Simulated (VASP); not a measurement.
TiHg3Sb2, 6 atoms in the cell. It takes space group P6/mmm (No. 191, hexagonal). Conventional cell: a = 5.536 Å, b = 5.536 Å, c = 6.004 Å, α = 90.00°, β = 90.00°, γ = 120.00°. Within 4.2 Å of Ti (site symmetry 6/mmm) lie 6 Sb at 3.20 Å and 12 Hg at 4.08 Å. Within 3.6 Å of Hg (site symmetry mmm) lie 4 Hg at 2.77 Å and 4 Sb at 3.40 Å. Within 4.2 Å of Sb (site symmetry -6m2) lie 3 Ti at 3.20 Å and 3 Sb at 3.20 Å and 6 Hg at 3.40 Å. The cell was generated, and may not be a known phase.

```yaml
Program: VASP 6.6.1
Task: single point
Functional: PBE
Potentials_or_basis: VASP PAW PBE potentials, release 64 (Ti_sv, Hg, Sb)
Cutoff: 520 eV
k_mesh: 12 × 12 × 6
Occupations: gaussian, width 0.1 eV
Spin: no spin polarisation
Dipole_correction: no
Further_INCAR_settings: ALGO = Fast; EDIFF = 1e-06; NBANDS = 38
```

Potentials or basis: VASP PAW PBE potentials, release 64 (Ti_sv, Hg, Sb).

Command:

```console
$ cat potpaw_PBE.64/Ti_sv/POTCAR potpaw_PBE.64/Hg/POTCAR potpaw_PBE.64/Sb/POTCAR > POTCAR
$ mpirun -np 1 vasp_std > vasp.out
```

Hardware: 1 thread of Intel(R) Xeon(R) Platinum 8375C CPU @ 2.90GHz (Ice Lake) (shared host).

Problem. How long does it take, and how much memory?

Solution. It took 23 min on 1 thread of Intel(R) Xeon(R) Platinum 8375C CPU @ 2.90GHz (Ice Lake), on a shared host, peak memory 0.58 GiB. Counts: scf iterations 28, k points 76.
